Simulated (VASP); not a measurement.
## HgTe: single point with r2SCAN

HgTe:

```
CELL_PARAMETERS angstrom
2.99252 -3.46693 0.00000
2.99252 3.46693 0.00000
0.00000 0.00000 5.79816
ATOMIC_POSITIONS crystal
Hg 0.34305 0.65695 0.75000
Hg 0.65695 0.34305 0.25000
Te 0.78481 0.21519 0.75000
Te 0.21519 0.78481 0.25000
```

| Property | Result |
| --- | --- |
| Program | VASP 6.6.1 |
| Task | single point |
| Functional | r2SCAN |
| Potentials or basis | VASP PAW PBE potentials, release 64 (Hg, Te) |
| Cutoff | 550 eV |
| k mesh | 3 × 3 × 3 |
| Occupations | fermi-dirac, width 0.05 eV |
| Spin | no spin polarisation |

```
Pressure               : -1.0 GPa
Largest force          : 0.082 eV/Å
Band gap on the k mesh : zero (bands 18 and 19 overlap by 1.04 eV)
```

Forces on the atoms (eV/Å):
```
Hg   0.000  0.071  0.000
Hg   0.000 -0.071  0.000
Te   0.000 -0.082  0.000
Te   0.000  0.082  0.000
```

Stress tensor (GPa, compression positive):
```
-1.01  0.00  0.00
 0.00 -0.44  0.00
 0.00  0.00 -1.68
```

Levels at points of the mesh, in eV from the Fermi level:
```csv
k point,band 16,band 17,band 18,band 19,band 20,band 21
"(0.00, 0.00, 0.00)",-2.60,-1.11,-0.48,-0.27,-0.19,4.43
```

Wall time 100 s on 1 thread of Intel Xeon 8481C, on a shared host, peak memory 0.27 GiB.

Caveat: the k points lie up to 0.46 Å⁻¹ apart, too coarse for converged energies and pressures of a metal; the PAW data sets were made with another functional, which shifts forces and pressure a little; spin-orbit coupling is left out, which moves the levels of the heavy elements.
